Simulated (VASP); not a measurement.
Runs of VASP 6.6.1 on Cr. The structure is cubic, space group Im-3m (No. 229). The conventional cell has a = 2.788 Å, b = 2.788 Å, c = 2.788 Å, α = 90.00°, β = 90.00°, γ = 90.00°. Within 3.2 Å of Cr (site symmetry m-3m) lie 14 Cr at 2.41 to 2.79 Å. 

```csv
k mesh,smearing,gap on the mesh (eV),pressure (GPa)
16 × 16 × 16,methfessel-paxton 0.01 eV,none,0.0
16 × 16 × 16,methfessel-paxton 1 eV,none,-2.2
16 × 16 × 16,gaussian 0.6 eV,none,1.0
16 × 16 × 16,methfessel-paxton 0.6 eV,none,-0.6
23 × 23 × 23,fermi-dirac 0.1 eV,none,0.0
16 × 16 × 16,methfessel-paxton 0.1 eV,none,(a)
16 × 16 × 16,methfessel-paxton 0.03 eV,none,0.0
17 × 17 × 17,fermi-dirac 0.1 eV,none,0.0
```

Alike in all rows: task single point; level LDA; potentials or basis VASP PAW LDA potentials, release 64 (Cr_pv); no spin polarisation; cell as given; cutoff (eV) 500.

Question: Fill in the values left out.

Answer: (a) -0.1.

Caveats: the run has no spin polarisation; an empty level that is flat over the whole mesh can mark a ghost state of the potentials, or a narrow d or f band (at least some runs); so wide a smearing shifts energies and pressures (at least some runs).

A gap of «none» marks levels without a gap at the run's occupations.

Run times: 8 timed runs behind this (LDA single point) took 22 to 54 s of wall time each (median 30 s), on one MPI rank of AMD EPYC 7R13. Launch command: `mpirun -np 1 vasp_std > vasp.out`. The machines were shared with other jobs.
